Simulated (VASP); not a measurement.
# SiNi (P2_13) in VASP: single point with PBEsol+U

Aim: the single point of SiNi with PBEsol+U.

All numbers are computed with VASP 6.6.1; they aren't measurements. Logs are shortened: lines on timing, memory, paths and dates and some standing lists are left out, and cuts for length are marked.

## (1) The cell of the first run

It takes space group P2_13 (No. 198, cubic). The conventional cell has a = 4.504 Å, b = 4.504 Å, c = 4.504 Å, α = 90.00°, β = 90.00°, γ = 90.00°. Within 3.1 Å of Ni (site symmetry 3) lie 7 Si at 2.36 to 2.44 Å and 6 Ni at 2.78 Å. Si (site symmetry 3) has 7 Ni at 2.36 to 2.44 Å and 6 Si at 2.78 Å within 3.1 Å.

## (2) Single point, PBEsol+U, collinear spin, ferromagnetic start

The input, INCAR:

```
SYSTEM = SiNi
  PREC = Accurate
  ENCUT = 690
  EDIFF = 1E-6
  ISMEAR = -1
  SIGMA = 0.05
  LREAL = .False.
  LASPH = .True.
  NELM = 200
  ALGO = Normal
  ISIF = 2
  LWAVE = .False.
  LCHARG = .False.
  ISPIN = 2
  MAGMOM = 1 1 1 1 0 0 0 0
  LORBIT = 11
  LMAXMIX = 4
  LDAU = .True.
  LDAUTYPE = 2
  LDAUL = 2 -1
  LDAUU = 8 0
  LDAUJ = 0 0
  LDAUPRINT = 1
  GGA = PS
  NBANDS = 58
  GGA_COMPAT = .False.
```

The input, KPOINTS:

```
regular mesh
0
Gamma
  6 6 6
  0 0 0
```

The input, POSCAR:

```
SiNi
1.0
    4.5036940000      0.0000000000      0.0000000000
    0.0000000000      4.5036940000      0.0000000000
    0.0000000000      0.0000000000      4.5036940000
Ni Si
4 4
Direct
    0.1495040000      0.1495040000      0.1495040000
    0.6495040000      0.3504960000      0.8504960000
    0.8504960000      0.6495040000      0.3504960000
    0.3504960000      0.8504960000      0.6495040000
    0.8468300000      0.8468300000      0.8468300000
    0.3468300000      0.6531700000      0.1531700000
    0.1531700000      0.3468300000      0.6531700000
    0.6531700000      0.1531700000      0.3468300000
```

Potentials or basis: VASP PAW PBE potentials, release 64 (Ni_sv_GW, Si).

Launch:

```bash
cat potpaw_PBE.64/Ni_sv_GW/POTCAR potpaw_PBE.64/Si/POTCAR > POTCAR
mpirun -np 1 vasp_std > vasp.out
```

OUTCAR:

```text
SYSTEM = SiNi
   PREC = Accurate
   ENCUT = 690
   EDIFF = 1E-6
   ISMEAR = -1
   LREAL = .False.
   LASPH = .True.
   NELM = 200
   ISIF = 2
   ISPIN = 2
   LORBIT = 11
   GGA = PS

 ion  position               nearest neighbor table
   1  0.150  0.150  0.150-   5 2.36   6 2.41   7 2.41   8 2.41   6 2.44   7 2.44   8 2.44
   2  0.650  0.350  0.850-   6 2.36   5 2.41   7 2.41   8 2.41   7 2.44   8 2.44   5 2.44
   3  0.850  0.650  0.350-   7 2.36   6 2.41   5 2.41   8 2.41   8 2.44   5 2.44   6 2.44
   4  0.350  0.850  0.650-   8 2.36   6 2.41   7 2.41   5 2.41   6 2.44   7 2.44   5 2.44
   5  0.847  0.847  0.847-   1 2.36   2 2.41   3 2.41   4 2.41   2 2.44   3 2.44   4 2.44   6 2.78
                             7 2.78   8 2.78   8 2.78   7 2.78   6 2.78
   6  0.347  0.653  0.153-   2 2.36   1 2.41   3 2.41   4 2.41   3 2.44   4 2.44   1 2.44   8 2.78
                             5 2.78   7 2.78   7 2.78   8 2.78   5 2.78
   7  0.153  0.347  0.653-   3 2.36   2 2.41   1 2.41   4 2.41   4 2.44   1 2.44   2 2.44   8 2.78
                             5 2.78   6 2.78   5 2.78   6 2.78   8 2.78
   8  0.653  0.153  0.347-   4 2.36   2 2.41   3 2.41   1 2.41   2 2.44   3 2.44   1 2.44   7 2.78
                             5 2.78   5 2.78   6 2.78   6 2.78   7 2.78

  LATTYP: Found a simple cubic cell.
 ALAT       =     4.5036940000

  Lattice vectors:

 A1 = (   4.5036940000,   0.0000000000,   0.0000000000)
 A2 = (   0.0000000000,   4.5036940000,   0.0000000000)
 A3 = (   0.0000000000,   0.0000000000,   4.5036940000)

Analysis of symmetry for initial positions (statically):
=====================================================================
 Subroutine PRICEL returns:
 Original cell was already a primitive cell.

 Routine SETGRP: Setting up the symmetry group for a
 simple cubic supercell.

 Subroutine GETGRP returns: Found 12 space group operations
 (whereof  3 operations were pure point group operations)
 out of a pool of 48 trial point group operations.

The static configuration has the point symmetry C_3 .
 The point group associated with its full space group is T   .

Analysis of symmetry for dynamics (positions and initial velocities):
=====================================================================
 Subroutine PRICEL returns:
 Original cell was already a primitive cell.

 Routine SETGRP: Setting up the symmetry group for a
 simple cubic supercell.

 Subroutine GETGRP returns: Found 12 space group operations
 (whereof  3 operations were pure point group operations)
 out of a pool of 48 trial point group operations.

The dynamic configuration has the point symmetry C_3 .
 The point group associated with its full space group is T   .

Analysis of structural, dynamic, and magnetic symmetry:
=====================================================================
 Subroutine PRICEL returns:
 Original cell was already a primitive cell.

 Routine SETGRP: Setting up the symmetry group for a
 simple cubic supercell.

 Subroutine GETGRP returns: Found 12 space group operations
 (whereof  3 operations were pure point group operations)
 out of a pool of 48 trial point group operations.

The overall configuration has the point symmetry C_3 .
 The point group associated with its full space group is T   .

 Subroutine INISYM returns: Found 12 space group operations
 (whereof  3 operations are pure point group operations),
 and found     1 'primitive' translations

----------------------------------------------------------------------------------------

                                     Primitive cell

  volume of cell :      91.3496

  direct lattice vectors                    reciprocal lattice vectors
     4.503694000  0.000000000  0.000000000     0.222039952  0.000000000  0.000000000
     0.000000000  4.503694000  0.000000000     0.000000000  0.222039952  0.000000000
     0.000000000  0.000000000  4.503694000     0.000000000  0.000000000  0.222039952

  length of vectors
     4.503694000  4.503694000  4.503694000     0.222039952  0.222039952  0.222039952

[... 83 lines left out ...]
   ISTART =      0    job   : 0-new  1-cont  2-samecut
   ICHARG =      2    charge: 1-file 2-atom 10-const
   ISPIN  =      2    spin polarized calculation?
   LNONCOLLINEAR =      F non collinear calculations
   LSORBIT =      F    spin-orbit coupling
   LASPH  =      T    aspherical Exc in radial PAW
   ENCUT  =  690.0 eV  50.71 Ry    7.12 a.u.   9.65  9.65  9.65*2*pi/ulx,y,z
   NELM   =    200;   NELMIN=  2; NELMDL= -5     # of ELM steps
   EDIFF  = 0.1E-05   stopping-criterion for ELM
   LREAL  =      F    real-space projection
   EDIFFG = 0.1E-04   stopping-criterion for IOM
   NSW    =      0    number of steps for IOM
   IBRION =     -1    ionic relax: 0-MD 1-quasi-New 2-CG
   NFREE  =      0    steps in history (QN), initial steepest desc. (CG)
   ISIF   =      2    stress and relaxation
   ISYM   =      2    0-nonsym 1-usesym 2-fastsym
   POTIM  = 0.5000    time-step for ionic-motion
   TEBEG  =    0.0;   TEEND  =   0.0 temperature during run
   PSTRESS=    0.0 pullay stress
   NELECT =      88.0000    total number of electrons
   NUPDOWN=      -1.0000    fix difference up-down
   EMIN   =  10.00;   EMAX   =-10.00  energy-range for DOS
   EFERMI =   0.00;   METHOD = LEGACY
   ISMEAR =    -1;   SIGMA  =   0.05  broadening in eV -4-tet -1-fermi 0-gaus
   EFERMI_NEDOS =   21; number of points for ismear=-14 and -15
   IALGO  =     38    algorithm
   IMIX   =      4    mixing-type and parameters
     AMIX     =   0.40;   BMIX     =  1.00
     AMIX_MAG =   1.60;   BMIX_MAG =  1.00
  volume/ion in A,a.u.               =      11.42        77.06
  Fermi-wavevector in a.u.,A,eV,Ry     =   1.616839  3.055383 35.567931  2.614169
  Thomas-Fermi vector in A             =   2.711361
   LORBIT       =     11    0 simple, 1 ext, 2 COOP (PROOUT), +10 PAW based schemes
 LDA+U is selected, type is set to LDAUTYPE =  2
   angular momentum for each species LDAUL =     2   -1
   U (eV)           for each species LDAUU =   8.0  0.0
   J (eV)           for each species LDAUJ =   0.0  0.0
   GGA     = PS    functional components
   LHFCALC =     F    Hartree Fock is set to
   AEXX    =    0.0000 exact exchange contribution
   IVDW    =     0    specifies the selected vdW correction
   LEPSILON=     F    determine dielectric tensor
   LRPA    =     F    only Hartree local field effects (RPA)
 spin polarized calculation
  energy-cutoff  :      690.00
  volume of cell :       91.35
 maximum number of plane-waves:      3840
 NGX is ok and might be reduce to    40

 number of electron      88.0000074 magnetization       0.0005820

atom =   1  type =  1  l = 2

 onsite density matrix

spin component  1
[... 116 lines left out ...]
  o =  0.7929  v = -0.5774  0.5774  0.0000  0.5774 -0.0000  0.0000  0.0000  0.0000  0.0000  0.0000      0.0000  0.0000  0.0000  0.0000  0.0000  0.0000  0.0000  0.0000  0.0000  0.0000
  o =  0.7929  v =  0.0000  0.0000  0.0000  0.0000  0.0000  0.5774 -0.5774 -0.0000 -0.5774  0.0000      0.0000  0.0000  0.0000  0.0000  0.0000  0.0000  0.0000  0.0000  0.0000  0.0000
  o =  0.7938  v =  0.0555  0.0050  0.9915  0.0506 -0.1058  0.0000  0.0000  0.0000  0.0000  0.0000      0.0000  0.0000  0.0000  0.0000  0.0000  0.0000  0.0000  0.0000  0.0000  0.0000
  o =  0.7938  v = -0.0263 -0.0613  0.1058  0.0349  0.9915  0.0000  0.0000  0.0000  0.0000  0.0000      0.0000  0.0000  0.0000  0.0000  0.0000  0.0000  0.0000  0.0000  0.0000  0.0000
  o =  0.7938  v =  0.0000  0.0000  0.0000  0.0000  0.0000  0.0549  0.0034  0.9939  0.0515 -0.0806      0.0000  0.0000  0.0000  0.0000  0.0000  0.0000  0.0000  0.0000  0.0000  0.0000
  o =  0.7938  v =  0.0000  0.0000  0.0000  0.0000  0.0000 -0.0277 -0.0614  0.0806  0.0337  0.9939      0.0000  0.0000  0.0000  0.0000  0.0000  0.0000  0.0000  0.0000  0.0000  0.0000
  o =  0.8429  v = -0.7727 -0.1641  0.0733 -0.6086 -0.0170  0.0000  0.0000  0.0000  0.0000  0.0000      0.0000  0.0000  0.0000  0.0000  0.0000  0.0000  0.0000  0.0000  0.0000  0.0000
  o =  0.8429  v =  0.2566  0.7975  0.0170 -0.5409  0.0733  0.0000  0.0000  0.0000  0.0000  0.0000      0.0000  0.0000  0.0000  0.0000  0.0000  0.0000  0.0000  0.0000  0.0000  0.0000
  o =  0.8430  v =  0.0000  0.0000  0.0000  0.0000  0.0000 -0.1711  0.6038  0.0519 -0.7749  0.0546      0.0000  0.0000  0.0000  0.0000  0.0000  0.0000  0.0000  0.0000  0.0000  0.0000
  o =  0.8430  v =  0.0000  0.0000  0.0000  0.0000  0.0000  0.7960  0.5462 -0.0546  0.2498  0.0519      0.0000  0.0000  0.0000  0.0000  0.0000  0.0000  0.0000  0.0000  0.0000  0.0000

 number of electron      88.0000074 magnetization      -0.0005763

 Free energy of the ion-electron system (eV)
  ---------------------------------------------------
  ext. energy  EPLUGINS =         0.00000000
  ---------------------------------------------------
  free energy    TOTEN  =       -30.10784055 eV

  energy without entropy =      -30.08974841  energy(sigma->0) =      -30.09879448

 E-fermi :  10.5353     XC(G=0): -12.9160

 val. band max:       10.5261841570   @ k =   0.3333   0.0000   0.0000
 cond. band min:      10.5953902829   @ k =   0.1667   0.1667   0.0000
 fundamental gap:      0.0692061259
 Fermi energy:        10.5353061037

 spin component 1

 k-point     1 :       0.0000    0.0000    0.0000
  band No.  band energies     occupation
      1     -90.9829      1.00000
      2     -90.9774      1.00000
      3     -90.9774      1.00000
      4     -90.9774      1.00000
      5     -51.7312      1.00000
      6     -51.7312      1.00000
[... 1405 lines left out ...]
     55      17.4640      0.00000
     56      17.4791      0.00000
 Fermi energy:        10.5353061037

 spin component 2

 k-point     1 :       0.0000    0.0000    0.0000
  band No.  band energies     occupation
      1     -90.9830      1.00000
      2     -90.9775      1.00000
      3     -90.9775      1.00000
      4     -90.9775      1.00000
      5     -51.7313      1.00000
      6     -51.7313      1.00000
[... 1405 lines left out ...]
     55      17.4612      0.00000
     56      17.5049      0.00000
 [bands above 56 left out]

------------------------ aborting loop because EDIFF is reached ----------------------------------------

  FORCE on cell =-STRESS in cart. coord.  units (eV):
  Direction    XX          YY          ZZ          XY          YZ          ZX
  --------------------------------------------------------------------------------------
  -------------------------------------------------------------------------------------
  Total       -4.9998659     -4.9998659     -4.9998659     -0.0000000     -0.0000000     -0.0000000
  in kB      -87.6924730    -87.6924730    -87.6924730     -0.0000000     -0.0000000     -0.0000000
  external PRESSURE =     -87.6924730 kB  Pullay stress =       0.0000000 kB

 VOLUME and BASIS-vectors are now :
 -----------------------------------------------------------------------------
  energy-cutoff  :      690.00
  volume of cell :       91.35
      direct lattice vectors                 reciprocal lattice vectors
     4.503694000  0.000000000  0.000000000     0.222039952  0.000000000  0.000000000
     0.000000000  4.503694000  0.000000000     0.000000000  0.222039952  0.000000000
     0.000000000  0.000000000  4.503694000     0.000000000  0.000000000  0.222039952

 POSITION                                       TOTAL-FORCE (eV/Angst)
 -----------------------------------------------------------------------------------
      0.67332      0.67332      0.67332        -0.086383     -0.086383     -0.086383
      2.92517      1.57853      3.83037        -0.086383      0.086383      0.086383
      3.83037      2.92517      1.57853         0.086383     -0.086383      0.086383
      1.57853      3.83037      2.92517         0.086383      0.086383     -0.086383
      3.81386      3.81386      3.81386        -0.021491     -0.021491     -0.021491
      1.56202      2.94168      0.68983        -0.021491      0.021491      0.021491
      0.68983      1.56202      2.94168         0.021491     -0.021491      0.021491
      2.94168      0.68983      1.56202         0.021491      0.021491     -0.021491
 -----------------------------------------------------------------------------------
    total drift:                               -0.000000     -0.000000     -0.000000

  FREE ENERGIE OF THE ION-ELECTRON SYSTEM (eV)
  ---------------------------------------------------
  free  energy   TOTEN  =       -30.1078405461 eV

  energy  without entropy=      -30.0897484074  energy(sigma->0) =      -30.09879448

 total charge

# of ion       s       p       d       f       tot
--------------------------------------------------
    1        2.194   6.319   8.098   0.003  16.615
    2        2.194   6.319   8.098   0.003  16.615
    3        2.194   6.319   8.098   0.003  16.615
    4        2.194   6.319   8.098   0.003  16.615
    5        0.742   0.827   0.000   0.000   1.569
    6        0.742   0.827   0.000   0.000   1.569
    7        0.742   0.827   0.000   0.000   1.569
    8        0.742   0.827   0.000   0.000   1.569
--------------------------------------------------
tot         11.744  28.584  32.392   0.014  72.734

 magnetization (x)

# of ion       s       p       d       f       tot
--------------------------------------------------
    1        0.000  -0.000  -0.000  -0.000  -0.000
    2        0.000  -0.000  -0.000  -0.000  -0.000
    3        0.000  -0.000  -0.000  -0.000  -0.000
    4        0.000  -0.000  -0.000  -0.000  -0.000
    5        0.000   0.000   0.000   0.000   0.000
    6        0.000   0.000   0.000   0.000   0.000
    7        0.000   0.000   0.000   0.000   0.000
    8        0.000   0.000   0.000   0.000   0.000
--------------------------------------------------
tot          0.000   0.000  -0.000  -0.000  -0.000
```

Wall time 5 min (1 thread of AMD EPYC 9R45 (Zen 5), shared host); peak memory 0.44 GiB.

What came out:

| Quantity | Value |
| --- | --- |
| Free energy | -30.1078 eV |
| Pressure | -8.8 GPa |
| Largest force | 0.150 eV/Å |
| Band gap on the k mesh | zero (filled and empty bands overlap) |
| Net moment | 0.00 μB per cell |
| Valence electrons inside the program's atomic spheres | Ni 16.61; Si 1.57 |

Forces on the atoms (eV/Å):
```
Ni  -0.086 -0.086 -0.086
Ni  -0.086  0.086  0.086
Ni   0.086 -0.086  0.086
Ni   0.086  0.086 -0.086
Si  -0.021 -0.021 -0.021
Si  -0.021  0.021  0.021
Si   0.021 -0.021  0.021
Si   0.021  0.021 -0.021
```

Levels at points of the mesh, in eV from the Fermi level:
Spin up:
| k point | band 42 | band 43 | band 44 | band 45 | band 46 | band 47 |
| --- | --- | --- | --- | --- | --- | --- |
| (0.00, 0.00, 0.00) | -1.74 | -1.74 | 1.11 | 1.11 | 1.11 | 1.52 |
| (0.50, 0.00, 0.00) | -2.07 | -0.69 | -0.69 | -0.22 | -0.22 | 3.01 |
| (0.50, 0.50, 0.00) | -1.53 | -1.20 | -1.20 | 0.39 | 0.39 | 1.06 |
| (0.50, 0.50, 0.50) | -2.16 | -2.16 | -2.16 | 4.46 | 4.46 | 4.46 |
Spin down:
| k point | band 41 | band 42 | band 43 | band 44 | band 45 | band 46 | band 47 | band 48 |
| --- | --- | --- | --- | --- | --- | --- | --- | --- |
| (0.00, 0.00, 0.00) | -1.74 | -1.74 | -1.74 | 1.11 | 1.11 | 1.11 | 1.51 | 1.51 |
| (0.50, 0.00, 0.00) | -2.07 | -2.07 | -0.69 | -0.69 | -0.22 | -0.22 | 3.01 | 3.01 |
| (0.50, 0.50, 0.00) | -1.53 | -1.53 | -1.20 | -1.20 | 0.39 | 0.39 | 1.06 | 1.06 |
| (0.50, 0.50, 0.50) | -2.16 | -2.16 | -2.16 | -2.16 | 4.46 | 4.46 | 4.46 | 4.46 |

Eigenvalues of the final occupation matrices:
| site | spin | trace | eigenvalues |
| --- | --- | --- | --- |
| site 1 d | 1 | 4.07 | 0.79 0.79 0.79 0.84 0.84 |
| site 1 d | 2 | 4.07 | 0.79 0.79 0.79 0.84 0.84 |
| site 2 d | 1 | 4.07 | 0.79 0.79 0.79 0.84 0.84 |
| site 2 d | 2 | 4.07 | 0.79 0.79 0.79 0.84 0.84 |
| site 3 d | 1 | 4.07 | 0.79 0.79 0.79 0.84 0.84 |
| site 3 d | 2 | 4.07 | 0.79 0.79 0.79 0.84 0.84 |
| site 4 d | 1 | 4.07 | 0.79 0.79 0.79 0.84 0.84 |
| site 4 d | 2 | 4.07 | 0.79 0.79 0.79 0.84 0.84 |

Caveat: the cell stands under tension; the moments typed at the start vanished in this run; the PAW data sets were made with another functional, which shifts forces and pressure a little; the U is typed as a test and isn't derived for this compound. The state reached can hang on the start; a lower one may exist.

The gap in the log of VASP goes by the Fermi energy; the results here count the filled bands.